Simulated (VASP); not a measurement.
# Ti6SiO16 (a cell with a defect) in VASP: relaxation of the atoms with PBE

Aim: the relaxation of the atoms of Ti6SiO16 (a cell with a defect) with PBE.

All numbers are computed with VASP 6.6.1; they aren't measurements. Logs are shortened: lines on timing, memory, paths and dates and some standing lists are left out, and cuts for length are marked.

### 1 The cell of the first run

The cell holds a defect, 23 atoms: a = 6.567 Å, b = 6.567 Å, c = 5.927 Å, α = 90.00°, β = 90.00°, γ = 90.00°.

### 2 Relaxation of the atoms, PBE

Input file INCAR:

```
ALGO = Normal ; EDIFF = 1E-7
EDIFFG = -0.02 ; ENCUT = 520
GGA = PE ; GGA_COMPAT = False
IBRION = 2 ; ISIF = 2
ISMEAR = -1 ; LASPH = True
LCHARG = False ; LREAL = False
LWAVE = False ; NELECT = 176.0
NELM = 120 ; NELMIN = 4
NSW = 90 ; PREC = Accurate
SIGMA = 0.01
```

Input file KPOINTS:

```
Automatic mesh
0
Gamma
  1 1 1
  0.25 0.25 0.25
```

Input file POSCAR:

```
Ti6SiO16
1.0
    4.6435389800      4.6435389800      0.0000000000
   -4.6435389800      4.6435389800      0.0000000000
    0.0000000000      0.0000000000      5.9273749100
Ti O Si
6 16 1
Direct
   -0.0280456100      0.5005770400      0.0124218900
    0.5037511600      0.0005405900     -0.0061152700
    0.0053925700      0.0001521900      0.2503639700
    0.0338666200      0.5003202600      0.4893687700
    0.5061494700     -0.0008076100      0.5021170500
    0.0047130000      0.0002437900      0.7505437100
    0.1948800500      0.5000000000      0.2500000000
    0.7025985500      0.0006418200      0.2461967900
    0.0036726700      0.1937066200      0.0017003700
    0.5025585600      0.7069704200     -0.0464012600
    0.0022808600      0.8059101600      0.0007467400
    0.5014242800      0.2917536200     -0.0454171500
    0.3045397200     -0.0012434700      0.2489448300
    0.8051199500      0.5000000000      0.2500000000
    0.1948800500      0.5000000000      0.7500000000
    0.7139418100     -0.0009650000      0.7481358800
    0.0041969700      0.1932076500      0.4958358800
    0.5000000000      0.6948800500      0.5000000000
    0.0040383800      0.8056619500      0.4945027000
    0.5000000000      0.3051199500      0.5000000000
    0.2934570500      0.0002896200      0.7469274300
    0.8051199500      0.5000000000      0.7500000000
    0.5000000000      0.5000000000      0.2500000000
```

Potentials or basis: VASP PAW PBE potentials, release 64 (Ti_sv, O, Si).

Command:

```
> cat potpaw_PBE.64/Ti_sv/POTCAR potpaw_PBE.64/O/POTCAR potpaw_PBE.64/Si/POTCAR > POTCAR
> mpirun -np 1 vasp_std > vasp.out
```

OUTCAR:

```text
EDIFF = 1E-7
   EDIFFG = -0.02
   ENCUT = 520
   GGA = PE
   IBRION = 2
   ISIF = 2
   ISMEAR = -1
   LASPH = True
   LREAL = False
   NELECT = 176.0
   NELM = 120
   NELMIN = 4
   NSW = 90
   PREC = Accurate

 ion  position               nearest neighbor table
   1  0.972  0.501  0.012-  14 1.78  22 1.90  11 2.02   9 2.03   7 2.03  15 2.14   4 2.86
   2  0.504  0.001  0.994-  12 1.93  10 1.94   8 1.99  13 2.00  16 2.01  21 2.01   5 2.91
   3  0.005  0.000  0.250-  17 1.93  19 1.93   9 1.95  11 1.95  13 1.96   8 1.99
   4  0.034  0.500  0.489-   7 1.77  15 1.87  19 2.01  17 2.03  14 2.07  22 2.15   1 2.86
   5  0.506  0.999  0.502-   8 1.99  16 2.00  18 2.00  13 2.00  20 2.01  21 2.01   2 2.91
   6  0.005  0.000  0.751-  21 1.90  16 1.91  11 1.96   9 1.96  17 1.97  19 1.98
   7  0.195  0.500  0.250-   4 1.77  23 2.00   1 2.03
   8  0.703  0.001  0.246-   2 1.99   3 1.99   5 1.99
   9  0.004  0.194  0.002-   3 1.95   6 1.96   1 2.03
  10  0.503  0.707  0.954-   2 1.94  23 2.22
  11  0.002  0.806  0.001-   3 1.95   6 1.96   1 2.02
  12  0.501  0.292  0.955-   2 1.93  23 2.22
  13  0.305  0.999  0.249-   3 1.96   2 2.00   5 2.00
  14  0.805  0.500  0.250-   1 1.78  23 2.00   4 2.07
  15  0.195  0.500  0.750-   4 1.87   1 2.14
  16  0.714  0.999  0.748-   6 1.91   5 2.00   2 2.01
  17  0.004  0.193  0.496-   3 1.93   6 1.97   4 2.03
  18  0.500  0.695  0.500-  23 1.96   5 2.00
  19  0.004  0.806  0.495-   3 1.93   6 1.98   4 2.01
  20  0.500  0.305  0.500-  23 1.96   5 2.01
  21  0.293  0.000  0.747-   6 1.90   2 2.01   5 2.01
  22  0.805  0.500  0.750-   1 1.90   4 2.15
  23  0.500  0.500  0.250-  18 1.96  20 1.96   7 2.00  14 2.00  10 2.22  12 2.22

  LATTYP: Found a simple tetragonal cell.
 ALAT       =     6.5669558029
 C/A-ratio  =     0.9026061828

  Lattice vectors:

 A1 = (   4.6435389800,   4.6435389800,   0.0000000000)
 A2 = (  -4.6435389800,   4.6435389800,   0.0000000000)
 A3 = (   0.0000000000,   0.0000000000,   5.9273749100)

Analysis of symmetry for initial positions (statically):
=====================================================================
 Subroutine PRICEL returns:
 Original cell was already a primitive cell.

 Routine SETGRP: Setting up the symmetry group for a
 simple tetragonal supercell.

 Subroutine GETGRP returns: Found  1 space group operations
 (whereof  1 operations were pure point group operations)
 out of a pool of 16 trial point group operations.

The static configuration has the point symmetry C_1 .

Analysis of symmetry for dynamics (positions and initial velocities):
=====================================================================
 Subroutine PRICEL returns:
 Original cell was already a primitive cell.

 Routine SETGRP: Setting up the symmetry group for a
 simple tetragonal supercell.

 Subroutine GETGRP returns: Found  1 space group operations
 (whereof  1 operations were pure point group operations)
 out of a pool of 16 trial point group operations.

The dynamic configuration has the point symmetry C_1 .

 Subroutine INISYM returns: Found  1 space group operations
 (whereof  1 operations are pure point group operations),
 and found     1 'primitive' translations

----------------------------------------------------------------------------------------

                                     Primitive cell

  volume of cell :     255.6175

  direct lattice vectors                    reciprocal lattice vectors
     4.643538980  4.643538980  0.000000000     0.107676495  0.107676495  0.000000000
    -4.643538980  4.643538980  0.000000000    -0.107676495  0.107676495  0.000000000
     0.000000000  0.000000000  5.927374910     0.000000000  0.000000000  0.168708748

  length of vectors
     6.566955803  6.566955803  5.927374910     0.152277559  0.152277559  0.168708748

  position of ions in fractional coordinates (direct lattice)
     0.971954390  0.500577040  0.012421890
     0.503751160  0.000540590  0.993884730
     0.005392570  0.000152190  0.250363970
     0.033866620  0.500320260  0.489368770
     0.506149470  0.999192390  0.502117050
     0.004713000  0.000243790  0.750543710
[... 15 lines left out ...]
     0.805119950  0.500000000  0.750000000
     0.500000000  0.500000000  0.250000000

  ion indices of the primitive-cell ions
   primitive index   ion index
                 1           1
                 2           2
                 3           3
[... 35 lines left out ...]

  Length of vectors
     0.152277559  0.152277559  0.168708748

  Shift w.r.t. Gamma in fractional coordinates (k-lattice)
     0.250000000  0.250000000  0.250000000

 Subroutine IBZKPT returns following result:
 ===========================================

 Found      4 irreducible k-points:

 Following reciprocal coordinates:
            Coordinates               Weight
  0.250000  0.250000  0.250000      2.000000
 -0.250000  0.250000  0.250000      2.000000
 -0.250000 -0.250000  0.250000      2.000000
  0.250000 -0.250000  0.250000      2.000000
   k-points           NKPTS =      4   k-points in BZ     NKDIM =      4   number of bands    NBANDS=    105
   number of dos      NEDOS =    301   number of ions     NIONS =     23
   total plane-waves  NPLWV = 120000
   dimension x,y,z NGX =    50 NGY =   50 NGZ =   48
   dimension x,y,z NGXF=   100 NGYF=  100 NGZF=   96
   ions per type =               6  16   1
   NGX,Y,Z   is equivalent  to a cutoff of  12.66, 12.66, 13.46 a.u.
   NGXF,Y,Z  is equivalent  to a cutoff of  25.32, 25.32, 26.93 a.u.
 SYSTEM =  unknown system
   PREC   = accura    normal or accurate (medium, high low for compatibility)
   ISTART =      0    job   : 0-new  1-cont  2-samecut
   ICHARG =      2    charge: 1-file 2-atom 10-const
   ISPIN  =      1    spin polarized calculation?
   LNONCOLLINEAR =      F non collinear calculations
   LSORBIT =      F    spin-orbit coupling
   LASPH  =      T    aspherical Exc in radial PAW
   ENCUT  =  520.0 eV  38.22 Ry    6.18 a.u.  12.21 12.21 11.02*2*pi/ulx,y,z
   NELM   =    120;   NELMIN=  4; NELMDL= -5     # of ELM steps
   EDIFF  = 0.1E-06   stopping-criterion for ELM
   LREAL  =      F    real-space projection
   EDIFFG = -.2E-01   stopping-criterion for IOM
   NSW    =     90    number of steps for IOM
   IBRION =      2    ionic relax: 0-MD 1-quasi-New 2-CG
   NFREE  =      1    steps in history (QN), initial steepest desc. (CG)
   ISIF   =      2    stress and relaxation
   ISYM   =      2    0-nonsym 1-usesym 2-fastsym
   POTIM  = 0.5000    time-step for ionic-motion
   TEBEG  =    0.0;   TEEND  =   0.0 temperature during run
   PSTRESS=    0.0 pullay stress
   NELECT =     176.0000    total number of electrons
   NUPDOWN=      -1.0000    fix difference up-down
   EMIN   =  10.00;   EMAX   =-10.00  energy-range for DOS
   EFERMI =   0.00;   METHOD = LEGACY
   ISMEAR =    -1;   SIGMA  =   0.01  broadening in eV -4-tet -1-fermi 0-gaus
   EFERMI_NEDOS =   21; number of points for ismear=-14 and -15
   IALGO  =     38    algorithm
   IMIX   =      4    mixing-type and parameters
     AMIX     =   0.40;   BMIX     =  1.00
     AMIX_MAG =   1.60;   BMIX_MAG =  1.00
  volume/ion in A,a.u.               =      11.11        75.00
  Fermi-wavevector in a.u.,A,eV,Ry     =   1.445602  2.731792 28.432996  2.089766
  Thomas-Fermi vector in A             =   2.563766
   LORBIT       =      0    0 simple, 1 ext, 2 COOP (PROOUT), +10 PAW based schemes
   GGA     = PE    functional components
   LHFCALC =     F    Hartree Fock is set to
   AEXX    =    0.0000 exact exchange contribution
   IVDW    =     0    specifies the selected vdW correction
   LEPSILON=     F    determine dielectric tensor
   LRPA    =     F    only Hartree local field effects (RPA)
 conjugate gradient relaxation of ions
 non-spin polarized calculation
  energy-cutoff  :      520.00
  volume of cell :      255.62
 maximum number of plane-waves:      6869
 NGX is ok and might be reduce to    50
   NGX = 25   NGY = 25   NGZ = 23

--------------------------------------- Ionic step        1  -------------------------------------------

 number of electron     175.9999980 magnetization

 Free energy of the ion-electron system (eV)
  ---------------------------------------------------
  ext. energy  EPLUGINS =         0.00000000
  ---------------------------------------------------
  free energy    TOTEN  =      -168.74907241 eV

  energy without entropy =     -168.74907241  energy(sigma->0) =     -168.74907241

------------------------ aborting loop because EDIFF is reached ----------------------------------------

  FORCE on cell =-STRESS in cart. coord.  units (eV):
  Direction    XX          YY          ZZ          XY          YZ          ZX
  --------------------------------------------------------------------------------------
  -------------------------------------------------------------------------------------
  Total       33.3016119     33.2649190     26.9066845      6.6249776     -4.1041649     -4.1297484
  in kB      208.7301828    208.5001965    168.6476073     41.5244998    -25.7243730    -25.8847272
  external PRESSURE =     195.2926622 kB  Pullay stress =       0.0000000 kB
[... 152 lines left out ...]
  FREE ENERGIE OF THE ION-ELECTRON SYSTEM (eV)
  ---------------------------------------------------
  free  energy   TOTEN  =      -171.2898093339 eV

  energy  without entropy=     -171.2898093339  energy(sigma->0) =     -171.28980933

[... ionic steps 4 to 27 ...]

--------------------------------------- Ionic step       28  -------------------------------------------

 number of electron     175.9999992 magnetization

------------------------ aborting loop because EDIFF is reached ----------------------------------------
[... 109 lines left out ...]
--------------------------------------- Ionic step       30  -------------------------------------------

 number of electron     175.9999992 magnetization

 Free energy of the ion-electron system (eV)
  ---------------------------------------------------
  ext. energy  EPLUGINS =         0.00000000
  ---------------------------------------------------
  free energy    TOTEN  =      -173.85116838 eV

  energy without entropy =     -173.85116838  energy(sigma->0) =     -173.85116838

 E-fermi :   4.5837     XC(G=0): -10.9887

 val. band max:        4.2709668408   @ k =   0.2500  -0.2500   0.2500
 cond. band min:       5.6046983354   @ k =  -0.2500   0.2500   0.2500
 fundamental gap:      1.3337314946
 Fermi energy:         4.5837054791

 k-point     1 :       0.2500    0.2500    0.2500
  band No.  band energies     occupation
      1     -53.7147      2.00000
      2     -53.5464      2.00000
      3     -52.9975      2.00000
      4     -52.9559      2.00000
      5     -52.9204      2.00000
      6     -52.8922      2.00000
[... 401 lines left out ...]
     99       6.9588      0.00000
    100       7.0693      0.00000
 [bands above 100 left out]

------------------------ aborting loop because EDIFF is reached ----------------------------------------

  FORCE on cell =-STRESS in cart. coord.  units (eV):
  Direction    XX          YY          ZZ          XY          YZ          ZX
  --------------------------------------------------------------------------------------
  -------------------------------------------------------------------------------------
  Total       29.9055787     29.9060849     41.7642077      8.0131616      0.0563377      0.0568368
  in kB      187.4442872    187.4474600    261.7726352     50.2254575      0.3531172      0.3562458
  external PRESSURE =     212.2214608 kB  Pullay stress =       0.0000000 kB
[... 38 lines left out ...]
  FREE ENERGIE OF THE ION-ELECTRON SYSTEM (eV)
  ---------------------------------------------------
  free  energy   TOTEN  =      -173.8511683821 eV

  energy  without entropy=     -173.8511683821  energy(sigma->0) =     -173.85116838

 reached required accuracy - stopping structural energy minimisation
```

It took 75 min on 1 thread of Oxide Virtual Turin-like, shared host; peak memory 0.36 GiB.

What came out:

- Free energy: -173.8512 eV
- Energy gained by relaxing: 221.8 meV/atom
- Ionic steps: 30
- Largest force after relaxing: 0.016 eV/Å

Forces on the atoms (eV/Å):
```
Ti  -0.007 -0.007 -0.008
Ti   0.001  0.001  0.003
Ti   0.001  0.002  0.006
Ti  -0.004 -0.004 -0.011
Ti   0.001  0.002  0.001
Ti   0.002  0.002 -0.003
O    0.004  0.004  0.004
O    0.002  0.001 -0.006
O    0.004 -0.001 -0.006
O    0.010 -0.003  0.003
O   -0.001  0.003 -0.006
O   -0.002  0.010  0.002
O   -0.003 -0.003  0.001
O    0.005  0.004 -0.004
O   -0.005 -0.005  0.008
O   -0.006 -0.006  0.003
O   -0.002  0.003  0.001
O   -0.009  0.002 -0.001
O    0.003 -0.003  0.002
O    0.002 -0.009 -0.002
O    0.006  0.006 -0.001
O   -0.002 -0.002  0.016
Si   0.003  0.002  0.000
```

The path:
```
step  energy change (eV)  largest force (eV/Å)  pressure (GPa)
   1              0.0000                7.2432           19.53
   2              0.8317               19.9249           29.85
   3             -2.5407                3.1309           20.29
   4             -4.2797                1.9710           20.01
   5             -4.4470                2.1066           20.54
   6             -4.9377                0.8041           21.28
   7             -4.9396                0.8717           21.38
   8             -5.0556                0.5656           21.49
   9             -5.0556                0.5643           21.48
  10             -5.0864                0.3628           21.13
  11             -5.0885                0.2011           21.19
  12             -5.0940                0.2755           21.30
  13             -5.0941                0.2282           21.29
  14             -5.0970                0.1192           21.20
  15             -5.0970                0.1017           21.20
  16             -5.0989                0.0672           21.22
  17             -5.0992                0.0898           21.22
  18             -5.1003                0.0558           21.22
  19             -5.1003                0.0691           21.22
  20             -5.1011                0.0429           21.22
  21             -5.1011                0.0466           21.22
  22             -5.1015                0.0244           21.25
  23             -5.1015                0.0309           21.25
  24             -5.1017                0.0297           21.25
  25             -5.1017                0.0340           21.24
  26             -5.1019                0.0384           21.25
  27             -5.1019                0.0390           21.25
  28             -5.1020                0.0396           21.21
  29             -5.1020                0.0340           21.22
  30             -5.1021                0.0160           21.22
```

Final structure:
```
Ti O Si
1.0
     4.64354    4.64354    0.00000
    -4.64354    4.64354    0.00000
     0.00000    0.00000    5.92737
Ti O Si
6 16 1
Direct
  0.97290 0.49986 0.98608
  0.50139 0.99987 0.99889
  0.00237 0.99986 0.24539
  0.03394 0.49987 0.50894
  0.50310 0.99986 0.49074
  0.00229 0.99986 0.74535
  0.20782 0.49987 0.24908
  0.71249 0.99988 0.24498
  0.00151 0.19374 0.99255
  0.50090 0.70755 0.03806
  0.00151 0.80599 0.99255
  0.50090 0.29224 0.03808
  0.29235 0.99987 0.24536
  0.79578 0.49987 0.23913
  0.19114 0.49986 0.74824
  0.70170 0.99986 0.74510
  0.00367 0.19385 0.49823
  0.50331 0.70714 0.45146
  0.00368 0.80588 0.49822
  0.50331 0.29257 0.45149
  0.30319 0.99987 0.74479
  0.81745 0.49986 0.74254
  0.50184 0.49987 0.24462
```

Levels at points of the mesh, in eV from the Fermi level:
| k point | band 86 | band 87 | band 88 | band 89 | band 90 | band 91 |
| --- | --- | --- | --- | --- | --- | --- |
| (0.25, 0.25, 0.25) | -0.86 | -0.75 | -0.31 | 1.02 | 1.26 | 1.29 |

Caveat: the cell carries a net charge on a neutralising background, which shifts energy and pressure; the cell is charged against a uniform background, so pressure and absolute levels hang on convention.
